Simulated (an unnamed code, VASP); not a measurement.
# As3P in VASP and in the unnamed code

```xyz
8
Lattice="5.8319 0.0000 0.0000 -2.9159 5.0505 0.0000 0.0000 0.0000 4.9320" Properties=species:S:1:pos:R:3 pbc="T T T"
P     0.0000    3.3670    1.2330
P     2.9159    1.6835    3.6990
As    2.9159    3.3142    1.2330
As   -1.4122    4.1824    3.6990
As    1.5037    0.8682    1.2330
As    0.0000    1.7363    3.6990
As    4.3282    0.8682    1.2330
As    1.4122    4.1824    3.6990
```

Alike in both runs: functional PBE; k mesh 3 × 3 × 4; occupations gaussian, width 0.1 eV; no spin polarisation.

The unnamed code relaxed the structure, and its values are those at the end. VASP's run is a single point on that final structure, the one shown.

|  | VASP | unnamed code |
| --- | --- | --- |
| version | VASP 6.6.1 | unnamed code |
| potentials or method | VASP PAW PBE potentials, release 64 (P, As) | scalar-relativistic, plane waves, PAW |
| plane-wave cutoff (eV) | 520 | 420 |
| valence electrons in the cell | 40 | 100 |

```csv
,VASP,unnamed code,unnamed code less VASP
gap on the k mesh at the Fermi level (eV),none,none,-
pressure (GPa),0.0,0.0,-0.04
rms of the force components (eV/Å),0.003,0.006,+0.0036
```

A gap of «none» marks a metal or a gap that the smearing closes. The functional is the same, so the differences come from potentials, cutoffs and numerics. VASP's potentials hold 40 valence electrons a cell and the unnamed code's 100, so a difference there can come from the potentials and not from the codes.

The k mesh is coarse, so the values compare programs but aren't converged.
